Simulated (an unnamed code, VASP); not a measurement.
Two plane-wave programs on SnO2

```
Sn O
1.0
     0.00000    3.70617    4.35495
    -3.20964   -1.85309    4.35495
     3.20964   -1.85309    4.35495
Sn O
4 8
Direct
  0.51837 0.51837 0.51837
  0.50000 0.00000 0.00000
  0.00000 0.00000 0.50000
  0.00000 0.50000 0.00000
  0.24125 0.24125 0.24125
  0.24125 0.74125 0.74125
  0.74125 0.74125 0.24125
  0.74125 0.24125 0.74125
  0.75875 0.75875 0.75875
  0.75875 0.25875 0.25875
  0.25875 0.25875 0.75875
  0.25875 0.75875 0.25875
```

Alike in both runs: task single point; functional r2SCAN; k mesh 6 × 6 × 6; occupations gaussian, width 0.05 eV; no spin polarisation.

|  | VASP | unnamed code |
| --- | --- | --- |
| version | VASP 6.6.1 | unnamed code |
| potentials or method | VASP PAW PBE potentials, release 64 (Sn_d, O) | scalar-relativistic, plane waves, PAW |
| plane-wave cutoff (eV) | 520 | 500 |
| valence electrons in the cell | 104 | 104 |

VASP gave:

```
gap on the k mesh at the Fermi level (eV)                     : 2.14
least direct gap on the mesh (eV)                             : 2.14
pressure (GPa)                                                : 1.7
traceless stress, the component that is largest in VASP (GPa) : -1.87
rms of the force components (eV/Å)                            : 0.670
```

Task: Which values does the unnamed code return?

Result: gap on the k mesh at the Fermi level (eV): 2.14; least direct gap on the mesh (eV): 2.14; pressure (GPa): 0.6; traceless stress, the component that is largest in VASP (GPa): -1.13; rms of the force components (eV/Å): 0.656.

VASP's potentials were made for PBE, not for r2SCAN. Atom by atom the forces differ by 0.044 eV/Å (rms over components). The functional is the same, so the differences come from potentials, cutoffs and numerics.

Run times:

|  | VASP | unnamed code |
| --- | --- | --- |
| wall time | not given | 58 s |
| run on | 1 core | 1 thread |
| processor | Intel Xeon 6975P-C (Granite Rapids) | Arm Neoverse V1 |
| launch command | `mpirun -np 1 vasp_std > vasp.out` | `dft run input.yaml --threads 1 --pin off --max-ram 2560MiB --backend cpu --events-out ev --progress --plain --runs-dir out` |

Each run was timed once on a host shared with other jobs, which can slow it. A run may also have computed things that aren't shown. The unnamed code was a development build.
